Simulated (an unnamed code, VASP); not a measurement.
## Sc: VASP beside the unnamed code

```
Sc
1.0
     0.00000    2.53072    2.53072
     2.53072    0.00000    2.53072
     2.53072    2.53072    0.00000
Sc
1
Direct
  0.00000 0.00000 0.00000
```

Alike in both runs: task relaxation of cell and atoms; functional PBEsol; k mesh 6 × 6 × 6; occupations gaussian, width 0.1 eV; no spin polarisation.

```csv
,VASP,unnamed code
version,VASP 6.6.1,unnamed code
potentials or method,"VASP PAW PBE potentials, release 64 (Sc_sv), cutoff 600 eV","scalar-relativistic, plane waves, PAW"
valence electrons in the cell,11,11
```

The unnamed code gave:

| Quantity | Value |
| --- | --- |
| gap on the k mesh at the Fermi level, each at its own relaxed structure (eV) | none |
| relaxed volume (Å³/atom) | 23.83 |
| relaxed cell length with the largest relative difference (Å) | 3.230 |

Problem. What did VASP give for the same quantities?

Solution. gap on the k mesh at the Fermi level, each at its own relaxed structure (eV): none; relaxed volume (Å³/atom): 23.63; relaxed cell length with the largest relative difference (Å): 3.221.

VASP's potentials were made for PBE, not for PBEsol. A gap of «none» marks a metal or a gap that the smearing closes.

Noted on VASP's run: the volume moved by over 15 %.

Time and hardware:

- unnamed code: 2 s of wall time on 1 thread of an Arm Neoverse V1, started by `dft run input.yaml --threads 1 --pin off --max-ram 2560MiB --backend cpu --events-out ev --progress --plain --runs-dir out`.

Each run was timed once on a shared host, so it is rough. The unnamed code's time covers its whole relaxation, of 4 steps. The unnamed code was a development build.
